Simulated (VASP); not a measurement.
Write the native input for VASP 6.6.1 that does the following.

* Task: single point
* Functional: PBE
* Potentials or basis: VASP PAW PBE potentials, release 64 (Zr_sv, Te, O)
* Cutoff: 600 eV
* k mesh: 3 × 3 × 2
* Occupations: gaussian, width 0.15 eV
* Spin: no spin polarisation
* Dipole correction: no
* Further INCAR settings: ALGO = Normal; EDIFF = 1e-06; NBANDS = 33

The structure of Zr2Te3O lies in POSCAR:

```
Zr2Te3O
1.0
    3.6548223240      0.0000000000      0.0000000000
   -1.8274111620      3.1651689789      0.0000000000
    0.0000000000      0.0000000000     11.4339053220
Zr Te O
2 3 1
Direct
    0.3333333333      0.6666666667      0.6794309779
    0.6666666667      0.3333333333      0.3205690221
    0.0000000000      0.0000000000      0.5000000000
    0.3333333333      0.6666666667      0.1440951886
    0.6666666667      0.3333333333      0.8559048114
    0.0000000000      0.0000000000      0.0000000000
```

The cell was generated, and may not be a known phase.

These files were run (other wordings do the same):

INCAR

```
ALGO = Normal ; EDIFF = 1E-6
ENCUT = 600 ; GGA = PE
GGA_COMPAT = False ; ISIF = 2
ISMEAR = 0 ; LASPH = True
LCHARG = False ; LREAL = False
LWAVE = False ; NBANDS = 33
NELM = 120 ; PREC = Accurate
SIGMA = 0.15
```

KPOINTS

```
k-points
0
Gamma
  3 3 2
```

Potentials or basis: VASP PAW PBE potentials, release 64 (Zr_sv, Te, O).

Run with:

```bash
$ cat potpaw_PBE.64/Zr_sv/POTCAR potpaw_PBE.64/Te/POTCAR potpaw_PBE.64/O/POTCAR > POTCAR
$ mpirun -np 1 vasp_std > vasp.out
```

It gave:

```
Pressure               : 0.1 GPa
Largest force          : 0.013 eV/Å
Band gap on the k mesh : zero (bands 24 and 25 overlap by 1.03 eV)
```

Caveat: the k points lie up to 0.66 Å⁻¹ apart, too coarse for converged energies and pressures of a metal; spin-orbit coupling is left out, which moves the levels of the heavy elements.

Wall time 72 s on 1 thread of Intel(R) Xeon(R) Processor (Emerald Rapids), on a shared host, peak memory 0.29 GiB.
